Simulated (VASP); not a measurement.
# Co (P6_3/mmc) in VASP: single point with r2SCAN

Aim: the single point of Co with r2SCAN.

Everything below comes from runs of VASP 6.6.1. Logs are shortened: lines on timing, memory, paths and dates and some standing lists are left out, and cuts for length are marked.

### Step 1. The cell of the first run

Symmetry: P6_3/mmc, No. 194, hexagonal system. Conventional cell: a = 2.474 Å, b = 2.474 Å, c = 4.016 Å, α = 90.00°, β = 90.00°, γ = 120.00°. Co (site symmetry -6m2) has 12 Co at 2.46 to 2.47 Å within 3.3 Å.

### Step 2. Single point, r2SCAN, collinear spin, ferromagnetic start

The input, POSCAR:

```
Co
1.0
    2.4742273103      0.0000000000      0.0000000000
   -1.2371136551      2.1427437054      0.0000000000
    0.0000000000      0.0000000000      4.0160555652
Co
2
Direct
    0.3333333333      0.6666666667      0.2500000000
    0.6666666667      0.3333333333      0.7500000000
```

The input, INCAR.step1:

```
SYSTEM = Co
PREC = Accurate
ENCUT = 520
ISMEAR = 1
SIGMA = 0.1
LREAL = .False.
LASPH = .True.
NELM = 150
ISPIN = 2
MAGMOM = 2.5 2.5
LMAXMIX = 4
NBANDS = 20
GGA = PE
ALGO = Normal
EDIFF = 1E-4
LWAVE = .True.
LCHARG = .False.
```

The input, INCAR.step2:

```
SYSTEM = Co
PREC = Accurate
ENCUT = 520
EDIFF = 1E-6
ISMEAR = 1
SIGMA = 0.1
LREAL = .False.
LASPH = .True.
NELM = 150
ALGO = Normal
ISIF = 2
LWAVE = .False.
LCHARG = .False.
ISPIN = 2
MAGMOM = 2.5 2.5
LORBIT = 11
LMAXMIX = 4
METAGGA = R2SCAN
LMIXTAU = .True.
NBANDS = 20
ISTART = 1
```

The input, KPOINTS:

```
regular mesh
0
Gamma
  20 20 11
  0 0 0
```

Potentials or basis: VASP PAW PBE potentials, release 64 (Co).

On the command line:

```sh
$ cat potpaw_PBE.64/Co/POTCAR > POTCAR
$ cp INCAR.step1 INCAR
$ mpirun -np 1 vasp_std > vasp.out
$ cp INCAR.step2 INCAR
$ mpirun -np 1 vasp_std > vasp.out
```

OUTCAR:

```text
SYSTEM = Co
   PREC = Accurate
   ENCUT = 520
   EDIFF = 1E-6
   ISMEAR = 1
   LREAL = .False.
   LASPH = .True.
   NELM = 150
   ISIF = 2
   ISPIN = 2
   LORBIT = 11
   METAGGA = R2SCAN
   ISTART = 1

 ion  position               nearest neighbor table
   1  0.333  0.667  0.250-   2 2.46   2 2.46   2 2.46   2 2.46   2 2.46   2 2.46
   2  0.667  0.333  0.750-   1 2.46   1 2.46   1 2.46   1 2.46   1 2.46   1 2.46

  LATTYP: Found a hexagonal cell.
 ALAT       =     2.4742273103
 C/A-ratio  =     1.6231554589

  Lattice vectors:

 A1 = (   2.4742273103,   0.0000000000,   0.0000000000)
 A2 = (  -1.2371136551,   2.1427437054,   0.0000000000)
 A3 = (   0.0000000000,   0.0000000000,   4.0160555652)

Analysis of symmetry for initial positions (statically):
=====================================================================
 Subroutine PRICEL returns:
 Original cell was already a primitive cell.

 Routine SETGRP: Setting up the symmetry group for a
 hexagonal supercell.

 Subroutine GETGRP returns: Found 24 space group operations
 (whereof 12 operations were pure point group operations)
 out of a pool of 24 trial point group operations.

The static configuration has the point symmetry D_3d.
 The point group associated with its full space group is D_6h.

Analysis of symmetry for dynamics (positions and initial velocities):
=====================================================================
 Subroutine PRICEL returns:
 Original cell was already a primitive cell.

 Routine SETGRP: Setting up the symmetry group for a
 hexagonal supercell.

 Subroutine GETGRP returns: Found 24 space group operations
 (whereof 12 operations were pure point group operations)
 out of a pool of 24 trial point group operations.

The dynamic configuration has the point symmetry D_3d.
 The point group associated with its full space group is D_6h.

Analysis of structural, dynamic, and magnetic symmetry:
=====================================================================
 Subroutine PRICEL returns:
 Original cell was already a primitive cell.

 Routine SETGRP: Setting up the symmetry group for a
 hexagonal supercell.

 Subroutine GETGRP returns: Found 24 space group operations
 (whereof 12 operations were pure point group operations)
 out of a pool of 24 trial point group operations.

The overall configuration has the point symmetry D_3d.
 The point group associated with its full space group is D_6h.

 Subroutine INISYM returns: Found 24 space group operations
 (whereof 12 operations are pure point group operations),
 and found     1 'primitive' translations

----------------------------------------------------------------------------------------

                                     Primitive cell

  volume of cell :      21.2917

  direct lattice vectors                    reciprocal lattice vectors
     2.474227310  0.000000000  0.000000000     0.404166584  0.233345686  0.000000000
    -1.237113655  2.142743705  0.000000000     0.000000000  0.466691372  0.000000000
     0.000000000  0.000000000  4.016055565     0.000000000  0.000000000  0.249000539

  length of vectors
     2.474227310  2.474227310  4.016055565     0.466691372  0.466691372  0.249000539

  position of ions in fractional coordinates (direct lattice)
     0.333333333  0.666666667  0.250000000
     0.666666667  0.333333333  0.750000000

  ion indices of the primitive-cell ions
   primitive index   ion index
                 1           1
                 2           2

----------------------------------------------------------------------------------------

 KPOINTS: regular mesh

Automatic generation of k-mesh.
 Grid dimensions read from file:
 generate k-points for:   20   20   11

 Generating k-lattice:

  Cartesian coordinates                     Fractional coordinates (reciprocal lattice)
     0.020208329  0.011667284  0.000000000     0.050000000  0.000000000  0.000000000
     0.000000000  0.023334569  0.000000000     0.000000000  0.050000000  0.000000000
     0.000000000  0.000000000  0.022636413     0.000000000  0.000000000  0.090909091

  Length of vectors
     0.023334569  0.023334569  0.022636413

  Shift w.r.t. Gamma in fractional coordinates (k-lattice)
     0.000000000  0.000000000  0.000000000

 Subroutine IBZKPT returns following result:
 ===========================================

 Found    264 irreducible k-points:

 Following reciprocal coordinates:
            Coordinates               Weight
  0.000000  0.000000  0.000000      1.000000
  0.050000 -0.000000  0.000000      6.000000
  0.100000 -0.000000  0.000000      6.000000
  0.150000 -0.000000  0.000000      6.000000
  0.200000 -0.000000  0.000000      6.000000
  0.250000 -0.000000  0.000000      6.000000
[... 16 lines left out ...]
  0.200000  0.100000  0.000000     12.000000
  0.250000  0.100000  0.000000     12.000000
 [... further k-points ...]
   k-points           NKPTS =    264   k-points in BZ     NKDIM =    264   number of bands    NBANDS=     20
   number of dos      NEDOS =    301   number of ions     NIONS =      2
   total plane-waves  NPLWV =   9720
   dimension x,y,z NGX =    18 NGY =   18 NGZ =   30
   dimension x,y,z NGXF=    36 NGYF=   36 NGZF=   60
   ions per type =               2
   NGX,Y,Z   is equivalent  to a cutoff of  12.09, 12.09, 12.42 a.u.
   NGXF,Y,Z  is equivalent  to a cutoff of  24.19, 24.19, 24.84 a.u.
 SYSTEM =  Co
   PREC   = accura    normal or accurate (medium, high low for compatibility)
   ISTART =      1    job   : 0-new  1-cont  2-samecut
   ICHARG =      0    charge: 1-file 2-atom 10-const
   ISPIN  =      2    spin polarized calculation?
   LNONCOLLINEAR =      F non collinear calculations
   LSORBIT =      F    spin-orbit coupling
   LASPH  =      T    aspherical Exc in radial PAW
   ENCUT  =  520.0 eV  38.22 Ry    6.18 a.u.   4.60  4.60  7.47*2*pi/ulx,y,z
   NELM   =    150;   NELMIN=  2; NELMDL=  0     # of ELM steps
   EDIFF  = 0.1E-05   stopping-criterion for ELM
   LREAL  =      F    real-space projection
   EDIFFG = 0.1E-04   stopping-criterion for IOM
   NSW    =      0    number of steps for IOM
   IBRION =     -1    ionic relax: 0-MD 1-quasi-New 2-CG
   NFREE  =      0    steps in history (QN), initial steepest desc. (CG)
   ISIF   =      2    stress and relaxation
   ISYM   =      2    0-nonsym 1-usesym 2-fastsym
   POTIM  = 0.5000    time-step for ionic-motion
   TEBEG  =    0.0;   TEEND  =   0.0 temperature during run
   PSTRESS=    0.0 pullay stress
   NELECT =      18.0000    total number of electrons
   NUPDOWN=      -1.0000    fix difference up-down
   EMIN   =  10.00;   EMAX   =-10.00  energy-range for DOS
   EFERMI =   0.00;   METHOD = LEGACY
   ISMEAR =     1;   SIGMA  =   0.10  broadening in eV -4-tet -1-fermi 0-gaus
   EFERMI_NEDOS =   21; number of points for ismear=-14 and -15
   IALGO  =     38    algorithm
   IMIX   =      4    mixing-type and parameters
     AMIX     =   0.40;   BMIX     =  1.00
     AMIX_MAG =   1.60;   BMIX_MAG =  1.00
  volume/ion in A,a.u.               =      10.65        71.84
  Fermi-wavevector in a.u.,A,eV,Ry     =   1.547970  2.925239 32.602424  2.396211
  Thomas-Fermi vector in A             =   2.652987
   LORBIT       =     11    0 simple, 1 ext, 2 COOP (PROOUT), +10 PAW based schemes
   METAGGA = R2SCAN    functional components
   LHFCALC =     F    Hartree Fock is set to
   AEXX    =    0.0000 exact exchange contribution
   IVDW    =     0    specifies the selected vdW correction
   LEPSILON=     F    determine dielectric tensor
   LRPA    =     F    only Hartree local field effects (RPA)
 spin polarized calculation
 Methfessel and Paxton  Order N= 1 SIGMA  =   0.10
  energy-cutoff  :      520.00
  volume of cell :       21.29
 maximum number of plane-waves:       586
   NGX =  9   NGY =  9   NGZ = 15

 number of electron      17.9999990 magnetization       3.5212447

 Free energy of the ion-electron system (eV)
  ---------------------------------------------------
  ext. energy  EPLUGINS =         0.00000000
  ---------------------------------------------------
  free energy    TOTEN  =       -26.41226078 eV

  energy without entropy =      -26.41231660  energy(sigma->0) =      -26.41227939

 E-fermi :  10.5857     XC(G=0): -14.8086

 val. band max:       10.5835855654   @ k =   0.3500   0.1000   0.4545
 cond. band min:      10.5942002300   @ k =   0.2000   0.1500   0.4545
 fundamental gap:      0.0106146647
 Fermi energy:        10.5857411874

 spin component 1

 k-point     1 :       0.0000    0.0000    0.0000
  band No.  band energies     occupation
      1       1.1300      1.00000
      2       4.7320      1.00000
      3       7.1688      1.00000
      4       7.2014      1.00000
      5       7.2016      1.00000
      6       7.5096      1.00000
[... 12 lines left out ...]
     19      37.5019      0.00000
     20      37.5020      0.00000

 k-point     2 :       0.0500   -0.0000    0.0000
  band No.  band energies     occupation
      1       1.2225      1.00000
      2       4.7859      1.00000
      3       7.0590      1.00000
      4       7.2437      1.00000
      5       7.3009      1.00000
      6       7.4897      1.00000
[... 12 lines left out ...]
     19      38.7930      0.00000
     20      39.3404      0.00000
[... 465 lines left out ...]
      3       6.2481      1.00000
      4       6.3857      1.00000
      5       7.2176      1.00000
      6       7.2439      1.00000
[... 12 lines left out ...]
     19      36.4314      0.00000
     20      37.6335      0.00000

 k-point    24 :       0.2500    0.1000    0.0000
  band No.  band energies     occupation
      1       4.1507      1.00000
      2       5.5922      1.00000
      3       5.9285      1.00000
      4       6.4335      1.00000
      5       7.1171      1.00000
      6       7.3028      1.00000
[... 12 lines left out ...]
     19      35.8939      0.00000
     20      36.9111      0.00000

 [... further k-points ...]

 spin component 2

 k-point     1 :       0.0000    0.0000    0.0000
  band No.  band energies     occupation
      1       0.5536      1.00000
      2       5.9222      1.00000
      3       9.6076      1.00000
      4       9.6949      1.00000
      5       9.6949      1.00000
      6       9.7792      1.00000
[... 12 lines left out ...]
     19      38.2173      0.00000
     20      38.2173      0.00000

 k-point     2 :       0.0500   -0.0000    0.0000
  band No.  band energies     occupation
      1       0.6482      1.00000
      2       5.9889      1.00000
      3       9.4836      1.00000
      4       9.5757      1.00000
      5       9.7441      1.00000
      6       9.7960      1.00000
[... 12 lines left out ...]
     19      39.5757      0.00000
     20      40.0416      0.00000
[... 465 lines left out ...]
      3       7.8237      1.00000
      4       8.3987      1.00000
      5       9.5841      1.00000
      6       9.7271      1.00000
[... 12 lines left out ...]
     19      37.0918      0.00000
     20      38.6400      0.00000

 k-point    24 :       0.2500    0.1000    0.0000
  band No.  band energies     occupation
      1       3.8540      1.00000
      2       7.3091      1.00000
      3       7.5706      1.00000
      4       8.2357      1.00000
      5       9.5817      1.00000
      6       9.6010      1.00000
[... 12 lines left out ...]
     19      36.6549      0.00000
     20      37.8312      0.00000

 [... further k-points ...]

------------------------ aborting loop because EDIFF is reached ----------------------------------------

  FORCE on cell =-STRESS in cart. coord.  units (eV):
  Direction    XX          YY          ZZ          XY          YZ          ZX
  --------------------------------------------------------------------------------------
  -------------------------------------------------------------------------------------
  Total       -0.0220789     -0.0220789     -0.0210819     -0.0000000     -0.0000000      0.0000000
  in kB       -1.6614169     -1.6614169     -1.5863918     -0.0000000     -0.0000000      0.0000000
  external PRESSURE =      -1.6364085 kB  Pullay stress =       0.0000000 kB

 VOLUME and BASIS-vectors are now :
 -----------------------------------------------------------------------------
  energy-cutoff  :      520.00
  volume of cell :       21.29
      direct lattice vectors                 reciprocal lattice vectors
     2.474227310  0.000000000  0.000000000     0.404166584  0.233345686  0.000000000
    -1.237113655  2.142743705  0.000000000     0.000000000  0.466691372  0.000000000
     0.000000000  0.000000000  4.016055565     0.000000000  0.000000000  0.249000539

 POSITION                                       TOTAL-FORCE (eV/Angst)
 -----------------------------------------------------------------------------------
     -0.00000      1.42850      1.00401         0.000000      0.000000      0.000000
      1.23711      0.71425      3.01204        -0.000000     -0.000000      0.000000
 -----------------------------------------------------------------------------------
    total drift:                               -0.000000      0.000000     -0.000000

  FREE ENERGIE OF THE ION-ELECTRON SYSTEM (eV)
  ---------------------------------------------------
  free  energy   TOTEN  =       -26.4122607808 eV

  energy  without entropy=      -26.4123166016  energy(sigma->0) =      -26.41227939

 total charge

# of ion       s       p       d       tot
------------------------------------------
    1        0.519   0.578   7.235   8.333
    2        0.519   0.578   7.235   8.333
--------------------------------------------------
tot          1.039   1.156  14.470  16.665

 magnetization (x)

# of ion       s       p       d       tot
------------------------------------------
    1       -0.011  -0.084   1.916   1.821
    2       -0.011  -0.084   1.916   1.821
--------------------------------------------------
tot         -0.023  -0.167   3.831   3.641
```

Wall time 8.8 min (1 thread of Intel Xeon Platinum 8488C (Sapphire Rapids), shared host); peak memory 0.26 GiB.

What came out:

* Free energy: -26.4123 eV
* Pressure: -0.2 GPa
* Net moment: 3.52 μB per cell
* Site moments: Co +1.82 μB
* Valence electrons inside the program's atomic spheres: Co 8.33

Levels at points of the mesh, in eV from the Fermi level:
Spin up:
| k point | band 7 | band 8 | band 9 | band 10 | band 11 | band 12 | band 13 | band 14 | band 15 | band 16 |
| --- | --- | --- | --- | --- | --- | --- | --- | --- | --- | --- |
| (0.00, 0.00, 0.00) | -3.08 | -2.73 | -2.73 | -1.62 | -1.62 | -0.28 | 6.29 | 22.90 | 25.68 | 25.68 |
| (0.50, 0.00, 0.00) | -2.94 | -1.46 | -1.41 | -1.31 | 0.93 | 3.14 | 9.91 | 10.69 | 12.90 | 14.40 |
Spin down:
```
           k point  band 5  band 6  band 7  band 8  band 9  band 10
(0.00, 0.00, 0.00)   -0.89   -0.81   -0.49   -0.49    0.01     0.01
(0.50, 0.00, 0.00)   -1.08   -1.02   -0.61    1.43    1.58     1.61
```

Caveat: the PAW data sets were made with another functional, which shifts forces and pressure a little.
